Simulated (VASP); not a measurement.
# HC4 in VASP: single point with r2SCAN

Aim: the single point of HC4 with r2SCAN.

Program: VASP 6.6.1. These are calculated values, not measurements. Logs are shortened: lines on timing, memory, paths and dates and some standing lists are left out, and cuts for length are marked.

## 1. The cell of the first run

The cell holds a slab with vacuum, 20 atoms: a = 5.035 Å, b = 2.518 Å, c = 19.733 Å, α = 90.00°, β = 90.00°, γ = 90.00°.

## 2. Single point, r2SCAN

Input file POSCAR:

```
HC4
1.0
    5.0350011261      0.0000000000      0.0000000000
    0.0000000000      2.5175005631      0.0000000000
    0.0000000000      0.0000000000     19.7329018234
C H
16 4
Direct
    0.5000000000      0.5000000000      0.2357689632
    0.0000000000      0.5000000000      0.2357689632
    0.5000000000      0.0000000000      0.2808748918
    0.0000000000      0.0000000000      0.2808748918
    0.7500000000      0.0000000000      0.3259808203
    0.2500000000      0.0000000000      0.3259808203
    0.7500000000      0.5000000000      0.3710867489
    0.2500000000      0.5000000000      0.3710867489
   -0.0115534033      0.5000000000      0.4195835861
    0.5056581939      0.5000000000      0.4117746857
   -0.0151520391      0.0000000000      0.4668002801
    0.5139824319      0.0000000000      0.4545812614
    0.2488647589      0.0000000000      0.5005246200
    0.7181139679      0.0000000000      0.5173502180
    0.3613068498      0.5000000000      0.5213824250
    0.6143767886      0.5000000000      0.5643563376
    0.6429144453      0.5000000000      0.1982508924
    0.3570855547      0.5000000000      0.1982508924
    0.1423584706      0.5000000000      0.1980631397
   -0.1423584706      0.5000000000      0.1980631397
```

Input file INCAR.step1:

```
  PREC = Accurate
  ENCUT = 520
  ISMEAR = 0
  SIGMA = 0.05
  LREAL = Auto
  LASPH = T
  NELM = 60
  LDIPOL = T
  IDIPOL = 3
  DIPOL = 0.5 0.5 0.354
  NBANDS = 50
  GGA = PE
  ALGO = Normal
  EDIFF = 1E-4
  LWAVE = T
  LCHARG = F
```

Input file INCAR.step2:

```
  PREC = Accurate
  ENCUT = 520
  EDIFF = 1E-6
  ISMEAR = 0
  SIGMA = 0.05
  LREAL = Auto
  LASPH = T
  NELM = 60
  ALGO = Normal
  ISIF = 2
  LWAVE = F
  LCHARG = F
  LDIPOL = T
  IDIPOL = 3
  DIPOL = 0.5 0.5 0.354
  METAGGA = R2SCAN
  LMIXTAU = T
  NBANDS = 50
  ISTART = 1
```

Input file KPOINTS:

```
Automatic mesh
0
Gamma
  5 10 1
```

Potentials or basis: VASP PAW PBE potentials, release 64 (C, H).

Command:

```console
$ cat potpaw_PBE.64/C/POTCAR potpaw_PBE.64/H/POTCAR > POTCAR
$ cp INCAR.step1 INCAR
$ mpirun -np 1 vasp_std > vasp.out
$ cp INCAR.step2 INCAR
$ mpirun -np 1 vasp_std > vasp.out
```

OUTCAR:

```text
PREC = Accurate
   ENCUT = 520
   EDIFF = 1E-6
   ISMEAR = 0
   LREAL = Auto
   LASPH = T
   NELM = 60
   ISIF = 2
   METAGGA = R2SCAN
   ISTART = 1

 ion  position               nearest neighbor table
   1  0.500  0.500  0.236-  17 1.03  18 1.03   3 1.54   3 1.54
   2  0.000  0.500  0.236-  19 1.03  20 1.03   4 1.54   4 1.54
   3  0.500  0.000  0.281-   5 1.54   6 1.54   1 1.54   1 1.54
   4  0.000  0.000  0.281-   5 1.54   6 1.54   2 1.54   2 1.54
   5  0.750  0.000  0.326-   3 1.54   4 1.54   7 1.54   7 1.54
   6  0.250  0.000  0.326-   3 1.54   4 1.54   8 1.54   8 1.54
   7  0.750  0.500  0.371-  10 1.47   9 1.54   5 1.54   5 1.54
   8  0.250  0.500  0.371-  10 1.52   6 1.54   6 1.54   9 1.63
   9  0.988  0.500  0.420-   7 1.54  11 1.57  11 1.57   8 1.63
  10  0.506  0.500  0.412-   7 1.47  12 1.52  12 1.52   8 1.52
  11  0.985  0.000  0.467-  13 1.49   9 1.57   9 1.57  14 1.67
  12  0.514  0.000  0.455-  10 1.52  10 1.52  14 1.61  13 1.61  15 1.98  15 1.98
  13  0.249  0.000  0.501-  15 1.44  15 1.44  11 1.49  12 1.61
  14  0.718  0.000  0.517-  12 1.61  16 1.65  16 1.65  11 1.67
  15  0.361  0.500  0.521-  13 1.44  13 1.44  16 1.53  12 1.98  12 1.98
  16  0.614  0.500  0.564-  15 1.53  14 1.65  14 1.65
  17  0.643  0.500  0.198-   1 1.03
  18  0.357  0.500  0.198-   1 1.03
  19  0.142  0.500  0.198-   2 1.03
  20  0.858  0.500  0.198-   2 1.03

  LATTYP: Found a simple orthorhombic cell.
 ALAT       =     2.5175005631
 B/A-ratio  =     2.0000000000
 C/A-ratio  =     7.8382909274

  Lattice vectors:

 A1 = (   0.0000000000,  -2.5175005631,   0.0000000000)
 A2 = (   5.0350011261,   0.0000000000,   0.0000000000)
 A3 = (   0.0000000000,   0.0000000000,  19.7329018234)

Analysis of symmetry for initial positions (statically):
=====================================================================
 Subroutine PRICEL returns:
 Original cell was already a primitive cell.

 Routine SETGRP: Setting up the symmetry group for a
 simple orthorhombic supercell.

 Subroutine GETGRP returns: Found  2 space group operations
 (whereof  2 operations were pure point group operations)
 out of a pool of  8 trial point group operations.

The static configuration has the point symmetry C_1h.

Analysis of symmetry for dynamics (positions and initial velocities):
=====================================================================
 Subroutine PRICEL returns:
 Original cell was already a primitive cell.

 Routine SETGRP: Setting up the symmetry group for a
 simple orthorhombic supercell.

 Subroutine GETGRP returns: Found  2 space group operations
[... 144 lines left out ...]
   NUPDOWN=      -1.0000    fix difference up-down
   EMIN   =  10.00;   EMAX   =-10.00  energy-range for DOS
   EFERMI =   0.00;   METHOD = LEGACY
   ISMEAR =     0;   SIGMA  =   0.05  broadening in eV -4-tet -1-fermi 0-gaus
   EFERMI_NEDOS =   21; number of points for ismear=-14 and -15
   IALGO  =     38    algorithm
   IMIX   =      4    mixing-type and parameters
     AMIX     =   0.40;   BMIX     =  1.00
     AMIX_MAG =   1.60;   BMIX_MAG =  1.00
  volume/ion in A,a.u.               =      12.51        84.40
  Fermi-wavevector in a.u.,A,eV,Ry     =   1.060534  2.004118 15.302901  1.124732
  Thomas-Fermi vector in A             =   2.195918
   LORBIT       =      0    0 simple, 1 ext, 2 COOP (PROOUT), +10 PAW based schemes
   METAGGA = R2SCAN    functional components
   LHFCALC =     F    Hartree Fock is set to
   AEXX    =    0.0000 exact exchange contribution
   IVDW    =     0    specifies the selected vdW correction
   LEPSILON=     F    determine dielectric tensor
   LRPA    =     F    only Hartree local field effects (RPA)
 non-spin polarized calculation
 Gauss-broadening in eV      SIGMA  =   0.05
  energy-cutoff  :      520.00
  volume of cell :      250.13
 maximum number of plane-waves:      6791
 NGX is ok and might be reduce to    40

 number of electron      68.0000009 magnetization

 dipolmoment           0.000000      0.000000      0.393054 electrons x Angstroem

 Free energy of the ion-electron system (eV)
  ---------------------------------------------------
  ext. energy  EPLUGINS =         0.00000000
  ---------------------------------------------------
  free energy    TOTEN  =      -160.19776528 eV

  energy without entropy =     -160.19776528  energy(sigma->0) =     -160.19776528

 E-fermi :   1.5481     XC(G=0):  -6.3160

 val. band max:        1.2666183589   @ k =   0.4000   0.1000   0.0000
 cond. band min:       2.4889736217   @ k =   0.0000   0.5000   0.0000
 fundamental gap:      1.2223552628
 Fermi energy:         1.5481344102

 k-point     1 :       0.0000    0.0000    0.0000
  band No.  band energies     occupation
      1     -21.9375      2.00000
      2     -20.5742      2.00000
      3     -18.4792      2.00000
      4     -17.0767      2.00000
      5     -16.9358      2.00000
      6     -16.2557      2.00000
[... 871 lines left out ...]
     45       9.3246      0.00000
     46       9.3557      0.00000
 [bands above 46 left out]

------------------------ aborting loop because EDIFF is reached ----------------------------------------

 vacuum level on the upper side and lower side of the slab       (xc-potential included)         2.695        -2.756

  FORCE on cell =-STRESS in cart. coord.  units (eV):
  Direction    XX          YY          ZZ          XY          YZ          ZX
  --------------------------------------------------------------------------------------
  -------------------------------------------------------------------------------------
  Total       31.8349323      4.3914687     -4.4300673      0.0000000      0.0000000      0.0123096
  in kB      203.9174585     28.1293870    -28.3766293      0.0000000      0.0000000      0.0788487
  external PRESSURE =      67.8900721 kB  Pullay stress =       0.0000000 kB

 VOLUME and BASIS-vectors are now :
 -----------------------------------------------------------------------------
  energy-cutoff  :      520.00
  volume of cell :      250.13
      direct lattice vectors                 reciprocal lattice vectors
     5.035001126  0.000000000  0.000000000     0.198609687  0.000000000  0.000000000
     0.000000000  2.517500563  0.000000000     0.000000000  0.397219375  0.000000000
     0.000000000  0.000000000 19.732901823     0.000000000  0.000000000  0.050676784

 POSITION                                       TOTAL-FORCE (eV/Angst)
 -----------------------------------------------------------------------------------
      2.51750      1.25875      4.65241        -0.026523      0.000000      1.899883
      0.00000      1.25875      4.65241         0.025615      0.000000      1.799604
      2.51750      0.00000      5.54248         0.069677      0.000000     -1.625852
      0.00000      0.00000      5.54248        -0.051253      0.000000     -1.744735
      3.77625      0.00000      6.43255         0.671928      0.000000     -0.394280
      1.25875      0.00000      6.43255        -0.674921      0.000000      0.003339
[... 12 lines left out ...]
      0.71678      1.25875      3.90836         0.056330      0.000000     -0.060763
      4.31823      1.25875      3.90836        -0.057706      0.000000     -0.055317
 -----------------------------------------------------------------------------------
    total drift:                               -0.017172     -0.000000      0.032286

  FREE ENERGIE OF THE ION-ELECTRON SYSTEM (eV)
  ---------------------------------------------------
  free  energy   TOTEN  =      -160.1977652849 eV

  energy  without entropy=     -160.1977652849  energy(sigma->0) =     -160.19776528

 vacuum level on the upper side and lower side of the slab         8.470         2.867
```

OUTCAR.step1:

```text
PREC = Accurate
   ENCUT = 520
   ISMEAR = 0
   LREAL = Auto
   LASPH = T
   NELM = 60
   GGA = PE
   EDIFF = 1E-4

 ion  position               nearest neighbor table
[... 1171 lines left out ...]
      0.71678      1.25875      3.90836         0.165329      0.000000     -0.296130
      4.31823      1.25875      3.90836        -0.166590      0.000000     -0.290774
 -----------------------------------------------------------------------------------
    total drift:                               -0.015633     -0.000000      0.023406

  FREE ENERGIE OF THE ION-ELECTRON SYSTEM (eV)
  ---------------------------------------------------
  free  energy   TOTEN  =      -148.6585042964 eV

  energy  without entropy=     -148.6585042964  energy(sigma->0) =     -148.65850430

 vacuum level on the upper side and lower side of the slab         7.800         2.002
```

It took 14 min on 1 thread of AMD EPYC 9R45 (Zen 5), shared host; peak memory 0.39 GiB.

Results:

| Property | Result |
| --- | --- |
| Free energy | -160.1978 eV |
| Largest force | 8.881 eV/Å |
| Band gap on the k mesh | 1.22 eV (least direct gap 1.65 eV) |

Forces in eV/Å, atoms in the order of the input:
```
C   -0.027  0.000  1.900
C    0.026  0.000  1.800
C    0.070  0.000 -1.626
C   -0.051  0.000 -1.745
C    0.672  0.000 -0.394
C   -0.675  0.000  0.003
C    0.800  0.000 -1.419
C   -0.807  0.000  0.090
C    0.022  0.000 -0.016
C   -0.029  0.000 -0.010
C   -0.030  0.000  0.018
C    0.010  0.000  0.016
C   -0.044  0.000  0.011
C    0.034  0.000  0.010
C   -0.001  0.000  8.881
C    0.026  0.000 -7.297
H    0.060  0.000 -0.050
H   -0.054  0.000 -0.055
H    0.056  0.000 -0.061
H   -0.058  0.000 -0.055
```

Caveat: the PAW data sets were made with another functional, which shifts forces and pressure a little.
